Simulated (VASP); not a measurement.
The system is AgO2.

```
Ag O
1.0
     0.00000    2.66529    2.66529
     2.66529    0.00000    2.66529
     2.66529    2.66529    0.00000
Ag O
1 2
Direct
  0.00000 0.00000 0.00000
  0.75000 0.75000 0.75000
  0.25000 0.25000 0.25000
```

The cell was generated, and may not be a known phase.

- Program: VASP 6.6.1
- Task: relaxation of cell and atoms
- Functional: PBE
- Potentials or basis: VASP PAW PBE potentials, release 64 (Ag, O)
- Cutoff: 600 eV
- k mesh: 6 × 6 × 6
- Occupations: gaussian, width 0.2 eV
- Spin: no spin polarisation

At the start: pressure -10.8 GPa; volume 12.62 Å³/atom.

Question: How do energy, volume and symmetry change on relaxing?

Answer: Over 3 steps the energy falls by 44.0 meV/atom and the volume is 11.45 Å³/atom (-9.3 %); space group Fm-3m (No. 225, to 0.1 Å) before and after.

The path:
| step | energy change (eV) | largest force (eV/Å) | pressure (GPa) | volume (Å³) |
| --- | --- | --- | --- | --- |
| 1 | 0.0000 | 0.0000 | -10.81 | 37.87 |
| 2 | -0.1195 | 0.0000 | 4.34 | 33.39 |
| 3 | -0.1320 | 0.0000 | 0.02 | 34.34 |

Final structure:
```xyz
3
Lattice="0.0000 2.5798 2.5798 2.5798 0.0000 2.5798 2.5798 2.5798 0.0000" Properties=species:S:1:pos:R:3 pbc="T T T"
Ag    0.0000    0.0000    0.0000
O     3.8696    3.8696    3.8696
O     1.2899    1.2899    1.2899
```

Caveat: an odd number of electrons without spin polarisation forces a metal; a magnetic or distorted state may lie lower.

The PBE cell relaxation behind this (3 atoms in its input) took 24 s (wall time) on one MPI rank of Intel Xeon (Emerald Rapids). Launch command: `mpirun -np 1 vasp_std > vasp.out`. The host was shared, so the time is rough.
